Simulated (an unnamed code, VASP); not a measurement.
**CdO in VASP and in the unnamed code**

```xyz
2
Lattice="0.0000 2.3478 2.3478 2.3478 0.0000 2.3478 2.3478 2.3478 0.0000" Properties=species:S:1:pos:R:3 pbc="T T T"
Cd    0.0000    0.0000    0.0000
O     2.3478    2.3478    2.3478
```

Alike in both runs: task single point; functional r2SCAN; k mesh 7 × 7 × 7; no spin polarisation.

```csv
,VASP,unnamed code
version,VASP 6.6.1,unnamed code
potentials or method,"VASP PAW PBE potentials, release 64 (Cd, O)","PAW, plane waves, scalar-relativistic"
plane-wave cutoff (eV),660,500
occupations,"gaussian, width 0.01 eV",fixed
valence electrons in the cell,18,26
```

|  | VASP | unnamed code | unnamed code less VASP |
| --- | --- | --- | --- |
| pressure (GPa) | 2.6 | 1.0 | -1.59 |

VASP's potentials were made for PBE, not for r2SCAN. VASP's potentials hold 18 valence electrons a cell and the unnamed code's 26, so a difference there can come from the potentials and not from the codes.

How long it took:

- unnamed code: 1.6 s of wall time on 2 threads of an Arm Neoverse V2, started by `dft run input.yaml --threads 2 --pin off --max-ram 5120MiB --backend cpu --events-out ev --progress --plain --runs-dir out`.

Each run was timed once on a shared host, so it is rough. A run may also have computed things that aren't shown. The unnamed code was a development build.
